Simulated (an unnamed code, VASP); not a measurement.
One calculation of C, two programs

Contents of INCAR:

```
PREC = Accurate ; ENCUT = 520
EDIFF = 1E-7 ; ISMEAR = 0
SIGMA = 0.05 ; LREAL = Auto
LASPH = T ; NELM = 60
ALGO = Normal ; ISIF = 2
LWAVE = F ; LCHARG = F
GGA = PE ; NBANDS = 43
```

KPOINTS

```
regular mesh
0
Gamma
  6 6 6
```

POSCAR

```
C
1.0
    3.5715485858      0.0000000000     -3.5715485858
    0.0000000000      3.5715485858     -3.5715485858
    3.5715485858      3.5715485858      0.0000000000
C
15
Direct
    0.2500000000      0.2500000000      0.2500000000
    0.2500000000      0.7500000000      0.7500000000
    0.2500000000      0.7500000000      0.2500000000
    0.7500000000      0.2500000000      0.7500000000
    0.7500000000      0.2500000000      0.2500000000
    0.7500000000      0.7500000000      0.7500000000
    0.7500000000      0.7500000000      0.2500000000
    0.1250000000      0.1250000000      0.1250000000
    0.1250000000      0.1250000000      0.6250000000
    0.1250000000      0.6250000000      0.1250000000
    0.0606110239      0.5781250000      0.6806319881
    0.6250000000      0.1250000000      0.1250000000
    0.6250000000      0.1250000000      0.6250000000
    0.6250000000      0.6250000000      0.1250000000
    0.6250000000      0.6250000000      0.6250000000
```

Input for the unnamed code:

```yaml
crystal:
  lattice:
    - [3.5715485858, 0.0, -3.5715485858]
    - [0.0, 3.5715485858, -3.5715485858]
    - [3.5715485858, 3.5715485858, 0.0]
  atoms:
    - { symbol: C, position: [0.25, 0.25, 0.25] }
    - { symbol: C, position: [0.25, 0.75, 0.75] }
    - { symbol: C, position: [0.25, 0.75, 0.25] }
    - { symbol: C, position: [0.75, 0.25, 0.75] }
    - { symbol: C, position: [0.75, 0.25, 0.25] }
    - { symbol: C, position: [0.75, 0.75, 0.75] }
    - { symbol: C, position: [0.75, 0.75, 0.25] }
    - { symbol: C, position: [0.125, 0.125, 0.125] }
    - { symbol: C, position: [0.125, 0.125, 0.625] }
    - { symbol: C, position: [0.125, 0.625, 0.125] }
    - { symbol: C, position: [0.0606110239, 0.578125, 0.6806319881] }
    - { symbol: C, position: [0.625, 0.125, 0.125] }
    - { symbol: C, position: [0.625, 0.125, 0.625] }
    - { symbol: C, position: [0.625, 0.625, 0.125] }
    - { symbol: C, position: [0.625, 0.625, 0.625] }
basis:
  ecutwfc: 420
kpoints:
  mp_grid: { grid: [6, 6, 6] }
hamiltonian:
  xc: pbe
  pseudopotentials: { kind: paw, paw: { folder: soft_1 } }
scf:
  occupations: { method: gaussian, width: 0.05 }
output:
  forces: true
  stress: true
  eigenvalues: true
  write_density: true
  write_potential: true
  elf: true
  volumetric_format: npy
```

Change from the starting cell: C vacancy; atom 11 moved 0.125 of the way to it and +0.350 Å across, host rigid.

Alike in both runs: task single point; functional PBE; k mesh 6 × 6 × 6; occupations gaussian, width 0.05 eV; no spin polarisation.

```csv
,VASP,unnamed code
version,VASP 6.6.1,unnamed code
potentials or method,"VASP PAW PBE potentials, release 64 (C)","scalar-relativistic, plane waves, PAW"
plane-wave cutoff (eV),520,420
valence electrons in the cell,60,60
```

```tsv
	VASP	unnamed code	unnamed code less VASP
gap on the k mesh at the Fermi level (eV)	none	none	-
pressure (GPa)	-1.3	-2.3	-0.91
traceless stress, the component that is largest in VASP (GPa)	-12.10	-12.07	+0.035
rms of the force components (eV/Å)	2.404	2.397	-0.0073
```

Atom by atom the forces differ by 0.016 eV/Å (rms over components). A gap of «none» marks a metal or a gap that the smearing closes. With one functional, cell and mesh, what is left measures potentials, basis and numerics.

How long it took:

- unnamed code: 6.4 s of wall time on 4 threads of an Intel Xeon Platinum 8488C (Sapphire Rapids), started by `dft run input.yaml --threads 4 --pin off --max-ram 8192MiB --backend cpu --events-out ev --progress --plain --runs-dir out`.

Each run was timed once on a host shared with other jobs, which can slow it. A run may also have computed things that aren't shown. The unnamed code was a development build.
